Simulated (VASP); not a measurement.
# Ti3Zn (R-3m) in VASP: a series of runs

The runs below take Ti3Zn through single point, with LDA.

All numbers are computed with VASP 6.6.1; they aren't measurements. Logs are shortened: lines on timing, memory, paths and dates and some standing lists are left out, and cuts for length are marked.

## 1. The cell of the first run

It takes space group R-3m (No. 166, trigonal). Conventional cell: a = 5.724 Å, b = 5.724 Å, c = 6.825 Å, α = 90.00°, β = 90.00°, γ = 120.00°. Ti (site symmetry 2/m) has 8 Ti at 2.81 to 2.86 Å and 4 Zn at 2.81 to 2.86 Å within 3.7 Å. Zn (site symmetry -3m) has 12 Ti at 2.81 to 2.86 Å within 3.7 Å.

## 2. Single point, LDA (16.14 Å³/atom)

Contents of INCAR:

```
ALGO     = Fast           # electronic algorithm
EDIFF    = 1E-6           # SCF threshold, eV
ENCUT    = 520            # plane-wave cutoff, eV
GGA      = CA             # functional
ISIF     = 2              # what is computed and relaxed
ISMEAR   = 0              # smearing method
LASPH    = T              # aspherical terms in the spheres
LCHARG   = F              # write CHGCAR
LREAL    = F              # projectors in reciprocal space
LWAVE    = F              # write WAVECAR
NBANDS   = 32             # bands
NELM     = 80             # most SCF steps
PREC     = Accurate       # precision mode
SIGMA    = 0.15           # smearing width, eV
```

Contents of KPOINTS:

```
k-points
0
Gamma
  12 12 12
```

Contents of POSCAR:

```
Ti3Zn
1.0
    4.0116194702     -0.0356156692     -0.0356156692
   -0.0356156692      4.0116194702     -0.0356156692
   -0.0356156692     -0.0356156692      4.0116194702
Ti Zn
3 1
Direct
    0.0000000000      0.5000000000      0.5000000000
    0.5000000000      0.0000000000      0.5000000000
    0.5000000000      0.5000000000      0.0000000000
    0.0000000000      0.0000000000      0.0000000000
```

Potentials or basis: VASP PAW LDA potentials, release 64 (Ti_sv, Zn).

The run is started by

```bash
$ cat potpaw_LDA.64/Ti_sv/POTCAR potpaw_LDA.64/Zn/POTCAR > POTCAR
$ mpirun -np 1 vasp_std > vasp.out
```

OUTCAR:

```text
EDIFF = 1E-6
   ENCUT = 520
   GGA = CA
   ISIF = 2
   ISMEAR = 0
   LASPH = T
   LREAL = F
   NELM = 80
   PREC = Accurate

 ion  position               nearest neighbor table
   1  0.000  0.500  0.500-   3 2.81   4 2.81   4 2.81   3 2.81   2 2.81   2 2.81   4 2.86   3 2.86
                             2 2.86   3 2.86   4 2.86   2 2.86
   2  0.500  0.000  0.500-   3 2.81   4 2.81   3 2.81   4 2.81   1 2.81   1 2.81   3 2.86   3 2.86
                             1 2.86   4 2.86   4 2.86   1 2.86
   3  0.500  0.500  0.000-   1 2.81   2 2.81   2 2.81   1 2.81   4 2.81   4 2.81   4 2.86   1 2.86
                             1 2.86   4 2.86   2 2.86   2 2.86
   4  0.000  0.000  0.000-   1 2.81   2 2.81   1 2.81   2 2.81   3 2.81   3 2.81   3 2.86   1 2.86
                             2 2.86   3 2.86   2 2.86   1 2.86

  LATTYP: Found a trigonal (rhomboedric) cell.
 ALAT       =     4.0119356582
 COS(alpha) =    -0.0176746476

  Lattice vectors:

 A1 = (   4.0116194702,  -0.0356156692,  -0.0356156692)
 A2 = (  -0.0356156692,   4.0116194702,  -0.0356156692)
 A3 = (  -0.0356156692,  -0.0356156692,   4.0116194702)

Analysis of symmetry for initial positions (statically):
=====================================================================
 Subroutine PRICEL returns:
 Original cell was already a primitive cell.

 Routine SETGRP: Setting up the symmetry group for a
 trigonal (rhombohedral) supercell.

 Subroutine GETGRP returns: Found 12 space group operations
 (whereof 12 operations were pure point group operations)
 out of a pool of 12 trial point group operations.

The static configuration has the point symmetry D_3d.

Analysis of symmetry for dynamics (positions and initial velocities):
=====================================================================
 Subroutine PRICEL returns:
 Original cell was already a primitive cell.

 Routine SETGRP: Setting up the symmetry group for a
 trigonal (rhombohedral) supercell.

 Subroutine GETGRP returns: Found 12 space group operations
 (whereof 12 operations were pure point group operations)
 out of a pool of 12 trial point group operations.

The dynamic configuration has the point symmetry D_3d.

 Subroutine INISYM returns: Found 12 space group operations
 (whereof 12 operations are pure point group operations),
 and found     1 'primitive' translations

----------------------------------------------------------------------------------------

                                     Primitive cell

  volume of cell :      64.5440

  direct lattice vectors                    reciprocal lattice vectors
     4.011619470 -0.035615669 -0.035615669     0.249315541  0.002233283  0.002233283
    -0.035615669  4.011619470 -0.035615669     0.002233283  0.249315541  0.002233283
    -0.035615669 -0.035615669  4.011619470     0.002233283  0.002233283  0.249315541

  length of vectors
     4.011935658  4.011935658  4.011935658     0.249335545  0.249335545  0.249335545

  position of ions in fractional coordinates (direct lattice)
     0.000000000  0.500000000  0.500000000
     0.500000000  0.000000000  0.500000000
     0.500000000  0.500000000  0.000000000
     0.000000000  0.000000000  0.000000000

  ion indices of the primitive-cell ions
   primitive index   ion index
                 1           1
                 2           2
                 3           3
                 4           4

----------------------------------------------------------------------------------------

 KPOINTS: k-points

Automatic generation of k-mesh.
 Grid dimensions read from file:
 generate k-points for:   12   12   12

 Generating k-lattice:

  Cartesian coordinates                     Fractional coordinates (reciprocal lattice)
     0.020776295  0.000186107  0.000186107     0.083333333  0.000000000  0.000000000
     0.000186107  0.020776295  0.000186107     0.000000000  0.083333333  0.000000000
     0.000186107  0.000186107  0.020776295     0.000000000  0.000000000  0.083333333

  Length of vectors
     0.020777962  0.020777962  0.020777962

  Shift w.r.t. Gamma in fractional coordinates (k-lattice)
     0.000000000  0.000000000  0.000000000

 Subroutine IBZKPT returns following result:
 ===========================================

 Found    189 irreducible k-points:

 Following reciprocal coordinates:
            Coordinates               Weight
  0.000000  0.000000  0.000000      1.000000
  0.083333 -0.000000 -0.000000      6.000000
  0.166667 -0.000000 -0.000000      6.000000
  0.250000  0.000000  0.000000      6.000000
  0.333333 -0.000000  0.000000      6.000000
  0.416667 -0.000000 -0.000000      6.000000
[... 16 lines left out ...]
  0.500000  0.166667  0.000000     12.000000
 -0.416667  0.166667  0.000000     12.000000
 [... further k-points ...]
   k-points           NKPTS =    189   k-points in BZ     NKDIM =    189   number of bands    NBANDS=     32
   number of dos      NEDOS =    301   number of ions     NIONS =      4
   total plane-waves  NPLWV =  27000
   dimension x,y,z NGX =    30 NGY =   30 NGZ =   30
   dimension x,y,z NGXF=    60 NGYF=   60 NGZF=   60
   ions per type =               3   1
   NGX,Y,Z   is equivalent  to a cutoff of  12.43, 12.43, 12.43 a.u.
   NGXF,Y,Z  is equivalent  to a cutoff of  24.86, 24.86, 24.86 a.u.
 SYSTEM =  unknown system
   PREC   = accura    normal or accurate (medium, high low for compatibility)
   ISTART =      0    job   : 0-new  1-cont  2-samecut
   ICHARG =      2    charge: 1-file 2-atom 10-const
   ISPIN  =      1    spin polarized calculation?
   LNONCOLLINEAR =      F non collinear calculations
   LSORBIT =      F    spin-orbit coupling
   LASPH  =      T    aspherical Exc in radial PAW
   ENCUT  =  520.0 eV  38.22 Ry    6.18 a.u.   7.46  7.46  7.46*2*pi/ulx,y,z
   NELM   =     80;   NELMIN=  2; NELMDL= -5     # of ELM steps
   EDIFF  = 0.1E-05   stopping-criterion for ELM
   LREAL  =      F    real-space projection
[... 7 lines left out ...]
   TEBEG  =    0.0;   TEEND  =   0.0 temperature during run
   PSTRESS=    0.0 pullay stress
   NELECT =      48.0000    total number of electrons
   NUPDOWN=      -1.0000    fix difference up-down
   EMIN   =  10.00;   EMAX   =-10.00  energy-range for DOS
   EFERMI =   0.00;   METHOD = LEGACY
   ISMEAR =     0;   SIGMA  =   0.15  broadening in eV -4-tet -1-fermi 0-gaus
   EFERMI_NEDOS =   21; number of points for ismear=-14 and -15
   IALGO  =     68    algorithm
   IMIX   =      4    mixing-type and parameters
     AMIX     =   0.40;   BMIX     =  1.00
     AMIX_MAG =   1.60;   BMIX_MAG =  1.00
  volume/ion in A,a.u.               =      16.14       108.89
  Fermi-wavevector in a.u.,A,eV,Ry     =   1.483212  2.802865 29.931707  2.199918
  Thomas-Fermi vector in A             =   2.596902
   LORBIT       =      0    0 simple, 1 ext, 2 COOP (PROOUT), +10 PAW based schemes
   GGA     = CA    functional components
   LHFCALC =     F    Hartree Fock is set to
   AEXX    =    0.0000 exact exchange contribution
   IVDW    =     0    specifies the selected vdW correction
   LEPSILON=     F    determine dielectric tensor
   LRPA    =     F    only Hartree local field effects (RPA)
 non-spin polarized calculation
 RMM-DIIS sequential band-by-band and
 Gauss-broadening in eV      SIGMA  =   0.15
  energy-cutoff  :      520.00
  volume of cell :       64.54
 maximum number of plane-waves:      1761
 NGX is ok and might be reduce to    30

 number of electron      48.0000025 magnetization

 Free energy of the ion-electron system (eV)
  ---------------------------------------------------
  ext. energy  EPLUGINS =         0.00000000
  ---------------------------------------------------
  free energy    TOTEN  =       -28.01559334 eV

  energy without entropy =      -27.96574657  energy(sigma->0) =      -27.99066995

 E-fermi :   6.9955     XC(G=0): -12.0151

 val. band max:        6.9906788913   @ k =  -0.2500   0.2500   0.2500
 cond. band min:       7.0012185606   @ k =  -0.4167   0.4167   0.0833
 fundamental gap:      0.0105396693
 Fermi energy:         6.9954778172

 k-point     1 :       0.0000    0.0000    0.0000
  band No.  band energies     occupation
      1     -48.9218      2.00000
      2     -48.7502      2.00000
      3     -48.7502      2.00000
      4     -25.7761      2.00000
      5     -25.7761      2.00000
      6     -25.7330      2.00000
[... 24 lines left out ...]
     31      10.1573      0.00000
     32      10.1573      0.00000

 k-point     2 :       0.0833   -0.0000   -0.0000
  band No.  band energies     occupation
      1     -48.9192      2.00000
      2     -48.7528      2.00000
      3     -48.7502      2.00000
      4     -25.7705      2.00000
      5     -25.7680      2.00000
      6     -25.7272      2.00000
[... 24 lines left out ...]
     31      10.0972      0.00000
     32      10.1567      0.00000

 k-point     3 :       0.1667   -0.0000   -0.0000
  band No.  band energies     occupation
      1     -48.9117      2.00000
      2     -48.7603      2.00000
      3     -48.7501      2.00000
      4     -25.7547      2.00000
      5     -25.7445      2.00000
      6     -25.7098      2.00000
[... 24 lines left out ...]
     31       9.9050      0.00000
     32      10.1483      0.00000

 k-point     4 :       0.2500    0.0000    0.0000
  band No.  band energies     occupation
      1     -48.8999      2.00000
      2     -48.7720      2.00000
      3     -48.7499      2.00000
      4     -25.7309      2.00000
      5     -25.7094      2.00000
      6     -25.6809      2.00000
[... 654 lines left out ...]
     31       9.3631      0.00000
     32       9.6968      0.00000

 k-point    23 :       0.5000    0.1667    0.0000
  band No.  band energies     occupation
      1     -48.8568      2.00000
      2     -48.8072      2.00000
      3     -48.7572      2.00000
      4     -25.6627      2.00000
      5     -25.6338      2.00000
      6     -25.6162      2.00000
[... 24 lines left out ...]
     31       9.3219      0.00000
     32       9.5875      0.00000

 k-point    24 :      -0.4167    0.1667    0.0000
  band No.  band energies     occupation
      1     -48.8648      2.00000
      2     -48.7992      2.00000
      3     -48.7573      2.00000
      4     -25.6954      2.00000
      5     -25.6396      2.00000
      6     -25.6018      2.00000
[... 24 lines left out ...]
     31       9.3996      0.00000
     32       9.7048      0.00000

 [... further k-points ...]

------------------------ aborting loop because EDIFF is reached ----------------------------------------

  FORCE on cell =-STRESS in cart. coord.  units (eV):
  Direction    XX          YY          ZZ          XY          YZ          ZX
  --------------------------------------------------------------------------------------
  -------------------------------------------------------------------------------------
  Total       -3.3745317     -3.3745317     -3.3745317      0.3750551      0.3750551      0.3750551
  in kB      -83.7660856    -83.7660856    -83.7660856      9.3100021      9.3100021      9.3100021
  external PRESSURE =     -83.7660856 kB  Pullay stress =       0.0000000 kB

 VOLUME and BASIS-vectors are now :
 -----------------------------------------------------------------------------
  energy-cutoff  :      520.00
  volume of cell :       64.54
      direct lattice vectors                 reciprocal lattice vectors
     4.011619470 -0.035615669 -0.035615669     0.249315541  0.002233283  0.002233283
    -0.035615669  4.011619470 -0.035615669     0.002233283  0.249315541  0.002233283
    -0.035615669 -0.035615669  4.011619470     0.002233283  0.002233283  0.249315541

 POSITION                                       TOTAL-FORCE (eV/Angst)
 -----------------------------------------------------------------------------------
     -0.03562      1.98800      1.98800        -0.000000     -0.000000      0.000000
      1.98800     -0.03562      1.98800         0.000000      0.000000     -0.000000
      1.98800      1.98800     -0.03562         0.000000     -0.000000      0.000000
      0.00000      0.00000      0.00000         0.000000      0.000000      0.000000
 -----------------------------------------------------------------------------------
    total drift:                                0.000000      0.000000     -0.000000

  FREE ENERGIE OF THE ION-ELECTRON SYSTEM (eV)
  ---------------------------------------------------
  free  energy   TOTEN  =       -28.0155933355 eV

  energy  without entropy=      -27.9657465683  energy(sigma->0) =      -27.99066995
```

Run time: 7.2 min. Hardware: 1 thread of Intel Xeon 6975P-C (Granite Rapids), shared host; peak memory 0.4 GiB.

What came out:

```
Free energy            : -28.0156 eV
Pressure               : -8.4 GPa
Band gap on the k mesh : zero (bands 24 and 25 overlap by 0.35 eV)
```

Levels at points of the mesh, in eV from the Fermi level:
```tsv
k point	band 20	band 21	band 22	band 23	band 24	band 25	band 26	band 27	band 28	band 29
(0.00, 0.00, 0.00)	-1.03	-1.03	-0.96	-0.96	-0.85	2.00	2.03	2.03	2.05	2.05
(0.50, 0.00, 0.00)	-1.82	-0.91	-0.82	-0.63	0.24	0.71	0.72	1.15	1.54	1.74
(0.50, 0.50, 0.00)	-2.60	-1.25	-1.06	-0.27	-0.15	-0.02	0.90	0.93	1.67	1.75
(0.50, 0.50, 0.50)	-1.63	-1.52	-0.32	-0.32	-0.14	0.62	0.83	0.83	1.14	1.94
```

Caveat: the cell stands under tension.

## 3. Single point, LDA (16.14 Å³/atom)

Contents of INCAR:

```
PREC = Accurate ; ENCUT = 520
EDIFF = 1E-6 ; ISMEAR = 0
SIGMA = 0.15 ; LREAL = F
LASPH = T ; NELM = 60
ALGO = Fast ; ISIF = 2
LWAVE = F ; LCHARG = F
GGA = CA ; NBANDS = 32
```

Contents of KPOINTS:

```
regular mesh
0
Gamma
  12 12 12
```

Contents of POSCAR:

```
Ti3Zn
1.0
    4.0116209973      0.0359138876      0.0359138876
    0.0359138876      4.0116209973      0.0359138876
    0.0359138876      0.0359138876      4.0116209973
Ti Zn
3 1
Direct
    0.0000000000      0.5000000000      0.5000000000
    0.5000000000      0.0000000000      0.5000000000
    0.5000000000      0.5000000000      0.0000000000
    0.0000000000      0.0000000000      0.0000000000
```

Potentials or basis: VASP PAW LDA potentials, release 64 (Ti_sv, Zn).

The run is started by

```bash
$ cat potpaw_LDA.64/Ti_sv/POTCAR potpaw_LDA.64/Zn/POTCAR > POTCAR
$ mpirun -np 1 vasp_std > vasp.out
```

It took 19 min on 1 thread of Intel Xeon 6975P-C (Granite Rapids), shared host; peak memory 0.4 GiB.

The run converged. Its results:

* Free energy: -28.0146 eV
* Pressure: -8.4 GPa
* Band gap on the k mesh: zero (bands 24 and 25 overlap by 0.35 eV)

Stress tensor (GPa, compression positive):
```
-8.39 -1.07 -1.07
-1.07 -8.39 -1.07
-1.07 -1.07 -8.39
```

Levels at points of the mesh, in eV from the Fermi level:
```csv
k point,band 20,band 21,band 22,band 23,band 24,band 25,band 26,band 27,band 28,band 29
"(0.00, 0.00, 0.00)",-1.03,-1.03,-1.00,-0.88,-0.88,1.96,2.02,2.02,2.07,2.17
"(0.50, 0.00, 0.00)",-1.82,-0.91,-0.82,-0.63,0.24,0.71,0.72,1.15,1.54,1.74
"(0.50, 0.50, 0.00)",-2.60,-1.25,-1.06,-0.28,-0.13,-0.03,0.90,0.93,1.67,1.75
"(0.50, 0.50, 0.50)",-1.56,-1.56,-0.39,-0.19,-0.19,0.69,0.69,0.90,1.13,1.86
```

Caveat: the cell stands under tension.

(Part 1 of 2 ends here.)
